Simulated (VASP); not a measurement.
# BaMg2Sb4Br2O2 (an interface model) in VASP: a series of runs

BaMg2Sb4Br2O2 (an interface model) is run at these levels: PBE; tasks: single point.

Everything below comes from runs of VASP 6.6.1. Logs are shortened: lines on timing, memory, paths and dates and some standing lists are left out, and cuts for length are marked.

### 1 The cell of the first run

The cell holds layers of an interface, 11 atoms: a = 5.018 Å, b = 8.315 Å, c = 7.127 Å, α = 89.94°, β = 91.20°, γ = 90.38°.

### 2 Single point, PBE

The input, INCAR:

```
PREC     = Accurate       # precision mode
ENCUT    = 520            # plane-wave cutoff, eV
EDIFF    = 1E-6           # SCF threshold, eV
ISMEAR   = 1              # smearing method
SIGMA    = 0.15           # smearing width, eV
LREAL    = F              # projectors in reciprocal space
LASPH    = T              # aspherical terms in the spheres
NELM     = 120            # most SCF steps
ALGO     = Normal         # electronic algorithm
ISIF     = 2              # what is computed and relaxed
LWAVE    = F              # write WAVECAR
LCHARG   = F              # write CHGCAR
GGA      = PE             # functional
NBANDS   = 41             # bands
ISYM     = 0            
GGA_COMPAT= F
```

The input, KPOINTS:

```
regular mesh
0
Gamma
  3 2 2
```

The input, POSCAR:

```
BaMg2Sb4Br2O2
1.0
   -5.0181630000     -0.0166740000      0.0523470000
    0.0279720000      8.3148300000     -0.0045070000
    0.0751280000      0.0038560000     -7.1267500000
Sb O Br Mg Ba
4 2 2 2 1
Direct
    0.1062504519      0.7517430038      0.6919967428
    0.5815152113      0.9862636142      0.6820273598
    0.1972864567      0.0708124521      0.1125656439
    0.7429871216      0.5943730557      0.3054078377
    0.3206237571      0.9386000620      0.8784042405
    0.8405082290      0.8347924578      0.8849228154
    0.3334057545      0.5627272920      0.9020846219
    0.8066823613      0.2156697085      0.8982518509
    0.2414292028      0.6967613366      0.1557379999
    0.7169868809      0.9496215129      0.2950194925
    0.1896793555      0.3107888812      0.4917013253
```

Potentials or basis: VASP PAW PBE potentials, release 64 (Sb, O, Br, Mg, Ba_sv).

The run is started by

```bash
$ cat potpaw_PBE.64/Sb/POTCAR potpaw_PBE.64/O/POTCAR potpaw_PBE.64/Br/POTCAR potpaw_PBE.64/Mg/POTCAR potpaw_PBE.64/Ba_sv/POTCAR > POTCAR
$ mpirun -np 1 vasp_std > vasp.out
```

OUTCAR:

```text
PREC = Accurate
   ENCUT = 520
   EDIFF = 1E-6
   ISMEAR = 1
   LREAL = F
   LASPH = T
   NELM = 120
   ISIF = 2
   GGA = PE
   ISYM = 0

 ion  position               nearest neighbor table
   1  0.106  0.752  0.692-   6 2.06   5 2.29   7 2.44   2 3.07   2 3.29   9 3.39   4 3.52  11 3.96

   2  0.582  0.986  0.682-   5 1.97   6 2.30   8 2.68  10 2.87   1 3.07   1 3.29  11 3.60   3 3.73

   3  0.197  0.071  0.113-   5 2.11   8 2.74  10 2.93  10 3.07   9 3.13  11 3.36   2 3.73
   4  0.743  0.594  0.305-   9 2.85   9 2.86  10 2.96  11 3.51   1 3.52  11 3.89
   5  0.321  0.939  0.878-   2 1.97   3 2.11   1 2.29
   6  0.841  0.835  0.885-   1 2.06   2 2.30
   7  0.333  0.563  0.902-   9 2.18   1 2.44  11 3.66
   8  0.807  0.216  0.898-   2 2.68   3 2.74  11 3.59
   9  0.241  0.697  0.156-   7 2.18   4 2.85   4 2.86   3 3.13  10 3.31   1 3.39  10 3.54  11 4.01

  10  0.717  0.950  0.295-   2 2.87   3 2.93   4 2.96   3 3.07   9 3.31   9 3.54  11 4.05
  11  0.190  0.311  0.492-   3 3.36   4 3.51   8 3.59   2 3.60   7 3.66   4 3.89   1 3.96   9 4.01
                            10 4.05

IMPORTANT INFORMATION: All symmetrisations will be switched off!
NOSYMM: (Re-)initialisation of all symmetry stuff for point group C_1.

----------------------------------------------------------------------------------------

                                     Primitive cell

  volume of cell :     297.3288

  direct lattice vectors                    reciprocal lattice vectors
    -5.018163000 -0.016674000  0.052347000    -0.199300246  0.000669329 -0.002100600
     0.027972000  8.314830000 -0.004507000    -0.000398985  0.120268416  0.000060866
     0.075128000  0.003856000 -7.126750000    -0.001463637 -0.000071142 -0.140331881

  length of vectors
     5.018463722  8.314878272  7.127147020     0.199312440  0.120269093  0.140339532

  position of ions in fractional coordinates (direct lattice)
     0.106250452  0.751743004  0.691996743
     0.581515211  0.986263614  0.682027360
     0.197286457  0.070812452  0.112565644
     0.742987122  0.594373056  0.305407838
     0.320623757  0.938600062  0.878404240
     0.840508229  0.834792458  0.884922815
     0.333405754  0.562727292  0.902084622
     0.806682361  0.215669709  0.898251851
     0.241429203  0.696761337  0.155738000
     0.716986881  0.949621513  0.295019493
     0.189679355  0.310788881  0.491701325

  ion indices of the primitive-cell ions
   primitive index   ion index
                 1           1
[... 73 lines left out ...]
   POTIM  = 0.5000    time-step for ionic-motion
   TEBEG  =    0.0;   TEEND  =   0.0 temperature during run
   PSTRESS=    0.0 pullay stress
   NELECT =      60.0000    total number of electrons
   NUPDOWN=      -1.0000    fix difference up-down
   EMIN   =  10.00;   EMAX   =-10.00  energy-range for DOS
   EFERMI =   0.00;   METHOD = LEGACY
   ISMEAR =     1;   SIGMA  =   0.15  broadening in eV -4-tet -1-fermi 0-gaus
   EFERMI_NEDOS =   21; number of points for ismear=-14 and -15
   IALGO  =     38    algorithm
   IMIX   =      4    mixing-type and parameters
     AMIX     =   0.40;   BMIX     =  1.00
     AMIX_MAG =   1.60;   BMIX_MAG =  1.00
  volume/ion in A,a.u.               =      27.03       182.41
  Fermi-wavevector in a.u.,A,eV,Ry     =   0.960240  1.814590 12.545389  0.922060
  Thomas-Fermi vector in A             =   2.089506
   LORBIT       =      0    0 simple, 1 ext, 2 COOP (PROOUT), +10 PAW based schemes
   GGA     = PE    functional components
   LHFCALC =     F    Hartree Fock is set to
   AEXX    =    0.0000 exact exchange contribution
   IVDW    =     0    specifies the selected vdW correction
   LEPSILON=     F    determine dielectric tensor
   LRPA    =     F    only Hartree local field effects (RPA)
 non-spin polarized calculation
 Methfessel and Paxton  Order N= 1 SIGMA  =   0.15
  energy-cutoff  :      520.00
  volume of cell :      297.33
 maximum number of plane-waves:      8026
 NGX is ok and might be reduce to    40
   NGX = 19   NGY = 31   NGZ = 27

 number of electron      60.0000003 magnetization

 Free energy of the ion-electron system (eV)
  ---------------------------------------------------
  ext. energy  EPLUGINS =         0.00000000
  ---------------------------------------------------
  free energy    TOTEN  =       -38.58303109 eV

  energy without entropy =      -38.56979208  energy(sigma->0) =      -38.57861809

 E-fermi :   4.5906     XC(G=0):  -8.7887

 val. band max:        4.5872569114   @ k =   0.0000   0.0000   0.0000
 cond. band min:       4.6006650198   @ k =   0.3333   0.0000   0.5000
 fundamental gap:      0.0134081084
 Fermi energy:         4.5905691441

 k-point     1 :       0.0000    0.0000    0.0000
  band No.  band energies     occupation
      1     -24.3530      2.00000
      2     -15.7563      2.00000
      3     -13.6557      2.00000
      4     -12.8588      2.00000
      5     -11.9231      2.00000
      6      -9.6342      2.00000
[... 341 lines left out ...]
     40       7.9492      0.00000
     41       8.1287      0.00000

------------------------ aborting loop because EDIFF is reached ----------------------------------------

  FORCE on cell =-STRESS in cart. coord.  units (eV):
  Direction    XX          YY          ZZ          XY          YZ          ZX
  --------------------------------------------------------------------------------------
  -------------------------------------------------------------------------------------
  Total        6.4730416      7.6103502     14.1084760      0.7364915     -0.9168714      2.1932084
  in kB       34.8804473     41.0089159     76.0245308      3.9686371     -4.9406272     11.8182599
  external PRESSURE =      50.6379647 kB  Pullay stress =       0.0000000 kB

 VOLUME and BASIS-vectors are now :
 -----------------------------------------------------------------------------
  energy-cutoff  :      520.00
  volume of cell :      297.33
      direct lattice vectors                 reciprocal lattice vectors
    -5.018163000 -0.016674000  0.052347000    -0.199300246  0.000669329 -0.002100600
     0.027972000  8.314830000 -0.004507000    -0.000398985  0.120268416  0.000060866
     0.075128000  0.003856000 -7.126750000    -0.001463637 -0.000071142 -0.140331881

 POSITION                                       TOTAL-FORCE (eV/Angst)
 -----------------------------------------------------------------------------------
     -0.46017      6.25151     -4.92951         2.360441      2.333654      2.272645
     -2.83931      8.19355     -4.83464        -1.627617     -1.089482      1.006109
     -0.97958      0.58594     -0.79222        -0.936543     -0.817714     -1.934792
     -3.68886      4.93090     -2.14035         0.063725     -0.049672     -0.982199
     -1.51670      7.80234     -6.24761         0.585664      0.367173     -1.103638
     -4.12797      6.93056     -6.26639         0.274127     -0.436889      1.171463
     -1.58957      4.67690     -6.41402        -2.046919     -4.026752      1.208950
     -3.97455      1.78327     -6.36036         0.405292      1.329066      0.813064
     -1.18034      5.79003     -1.10041         1.072897      2.331566     -2.904838
     -3.54923      7.88512     -2.06928        -0.182035     -0.361104      0.622260
     -0.90621      2.58289     -3.49570         0.030968      0.420153     -0.169025
 -----------------------------------------------------------------------------------
    total drift:                               -0.000025      0.000419      0.000191

  FREE ENERGIE OF THE ION-ELECTRON SYSTEM (eV)
  ---------------------------------------------------
  free  energy   TOTEN  =       -38.5830310908 eV

  energy  without entropy=      -38.5697920818  energy(sigma->0) =      -38.57861809
```

OSZICAR:

```text
N       E                     dE             d eps       ncg     rms          rms(c)
DAV:   1     0.430631723913E+03    0.43063E+03   -0.23120E+04   656   0.121E+03
DAV:   2     0.153578023470E+02   -0.41527E+03   -0.39792E+03   809   0.228E+02
DAV:   3    -0.410085863761E+02   -0.56366E+02   -0.55491E+02   831   0.956E+01
DAV:   4    -0.430510025698E+02   -0.20424E+01   -0.20321E+01   880   0.173E+01
DAV:   5    -0.431020781211E+02   -0.51076E-01   -0.51043E-01   944   0.251E+00    0.160E+01
DAV:   6    -0.389545554875E+02    0.41475E+01   -0.25077E+01   805   0.267E+01    0.104E+01
DAV:   7    -0.386096345696E+02    0.34492E+00   -0.47702E+00   742   0.110E+01    0.579E+00
DAV:   8    -0.386147970237E+02   -0.51625E-02   -0.14932E+00   800   0.550E+00    0.256E+00
DAV:   9    -0.385757949907E+02    0.39002E-01   -0.18392E-01  1040   0.277E+00    0.650E-01
DAV:  10    -0.385830525835E+02   -0.72576E-02   -0.68090E-02   720   0.103E+00    0.354E-01
DAV:  11    -0.385827074735E+02    0.34511E-03   -0.75955E-03   888   0.513E-01    0.128E-01
DAV:  12    -0.385829324922E+02   -0.22502E-03   -0.19501E-03   824   0.228E-01    0.599E-02
DAV:  13    -0.385829963363E+02   -0.63844E-04   -0.39310E-04   832   0.934E-02    0.206E-02
DAV:  14    -0.385830250886E+02   -0.28752E-04   -0.68985E-05   784   0.432E-02    0.126E-02
DAV:  15    -0.385830300999E+02   -0.50113E-05   -0.14803E-05   808   0.212E-02    0.373E-03
DAV:  16    -0.385830310908E+02   -0.99088E-06   -0.41755E-06   744   0.868E-03
   1 F= -.38583031E+02 E0= -.38578618E+02  d E =-.132390E-01
```

It took 2.4 min on 1 thread of Intel Xeon (Emerald Rapids), shared host; peak memory 0.45 GiB.

What came out:

| Property | Result |
| --- | --- |
| Free energy | -38.5830 eV |
| Pressure | 5.1 GPa |
| Largest force | 4.676 eV/Å |
| Band gap on the k mesh | zero (bands 30 and 31 overlap by 0.06 eV) |

Forces on the atoms (eV/Å):
```
Sb   2.360  2.334  2.273
Sb  -1.628 -1.089  1.006
Sb  -0.937 -0.818 -1.935
Sb   0.064 -0.050 -0.982
O    0.586  0.367 -1.104
O    0.274 -0.437  1.171
Br  -2.047 -4.027  1.209
Br   0.405  1.329  0.813
Mg   1.073  2.332 -2.905
Mg  -0.182 -0.361  0.622
Ba   0.031  0.420 -0.169
```

Levels at points of the mesh, in eV from the Fermi level:
```
           k point  band 27  band 28  band 29  band 30  band 31  band 32  band 33  band 34
(0.00, 0.00, 0.00)    -1.49    -0.87    -0.75    -0.57     0.00     0.38     0.60     1.21
(0.00, 0.50, 0.00)    -1.34    -1.12    -0.81    -0.56     0.02     0.38     0.50     1.27
(0.00, 0.00, 0.50)    -1.34    -1.14    -0.57     0.06     0.15     0.59     0.88     1.06
(0.00, 0.50, 0.50)    -1.26    -1.06    -0.54     0.01     0.06     0.44     0.88     1.26
```

Caveat: the k points lie up to 0.44 Å⁻¹ apart; spin-orbit coupling is left out, which moves the levels of the heavy elements.

### 3 Single point, PBE

The input, INCAR:

```
ALGO = Normal ; EDIFF = 1E-6
ENCUT = 520 ; GGA = PE
GGA_COMPAT = F ; ISIF = 2
ISMEAR = 1 ; ISYM = 0
LASPH = T ; LCHARG = F
LREAL = F ; LWAVE = F
NBANDS = 41 ; NELM = 120
PREC = Accurate ; SIGMA = 0.15
```

The input, KPOINTS:

```
k-points
0
Gamma
  3 2 2
```

The input, POSCAR:

```
BaMg2Sb4Br2O2
1.0
   -5.0181630000     -0.0166740000      0.0523470000
    0.0279720000      8.3148300000     -0.0045070000
    0.0751280000      0.0038560000     -7.1267500000
Sb O Br Mg Ba
4 2 2 2 1
Direct
    0.1032886647      0.7522278430      0.6897300398
    0.5824751593      0.9856901350      0.6797940606
    0.1999839829      0.0698446372      0.1141722064
    0.7443401964      0.5945019179      0.3051728426
    0.3161858553      0.9422179532      0.8851086126
    0.8411894171      0.8306618148      0.8805017644
    0.3363397002      0.5578427939      0.8996707022
    0.8062709369      0.2171896515      0.8985299037
    0.2306362880      0.7051934923      0.1695082346
    0.7175791748      0.9488227031      0.2931636122
    0.1916064178      0.3113334285      0.4923013774
```

Potentials or basis: VASP PAW PBE potentials, release 64 (Sb, O, Br, Mg, Ba_sv).

The run is started by

```bash
$ cat potpaw_PBE.64/Sb/POTCAR potpaw_PBE.64/O/POTCAR potpaw_PBE.64/Br/POTCAR potpaw_PBE.64/Mg/POTCAR potpaw_PBE.64/Ba_sv/POTCAR > POTCAR
$ mpirun -np 1 vasp_std > vasp.out
```

Wall time 2 min (1 thread of Intel Xeon (Emerald Rapids), shared host); peak memory 0.44 GiB.

It converged, with:

* Free energy: -39.3433 eV
* Pressure: 3.9 GPa
* Largest force: 3.189 eV/Å
* Band gap on the k mesh: zero (bands 30 and 31 overlap by 0.09 eV)

Forces in eV/Å, atoms in the order of the input:
```
Sb   1.726  1.829  1.961
Sb  -1.038 -1.154  0.423
Sb  -0.805 -0.546 -2.021
Sb   0.269 -0.101 -0.981
O   -0.066  0.263 -0.322
O    0.594 -0.236  0.890
Br  -1.299 -2.521 -0.139
Br   0.373  1.179  0.827
Mg   0.397  1.218 -1.007
Mg  -0.180 -0.307  0.585
Ba   0.029  0.376 -0.218
```

Stress tensor (GPa, compression positive):
```
3.20 0.19 1.18
0.19 3.33 0.00
1.18 0.00 5.22
```

Levels at points of the mesh, in eV from the Fermi level:
```csv
k point,band 26,band 27,band 28,band 29,band 30,band 31,band 32,band 33,band 34,band 35
"(0.00, 0.00, 0.00)",-1.83,-1.51,-0.87,-0.78,-0.56,-0.02,0.41,0.64,1.19,1.36
"(0.00, 0.50, 0.00)",-1.80,-1.36,-1.13,-0.78,-0.55,-0.02,0.40,0.51,1.26,1.57
"(0.00, 0.00, 0.50)",-1.73,-1.37,-1.15,-0.59,0.07,0.20,0.60,0.83,1.14,1.53
"(0.00, 0.50, 0.50)",-1.74,-1.27,-1.11,-0.51,0.01,0.07,0.53,0.87,1.26,1.45
```

Caveat: the k points lie up to 0.44 Å⁻¹ apart; spin-orbit coupling is left out, which moves the levels of the heavy elements.

(Part 1 of 2 ends here.)

The gap in the log of VASP goes by the Fermi energy; the results here count the filled bands.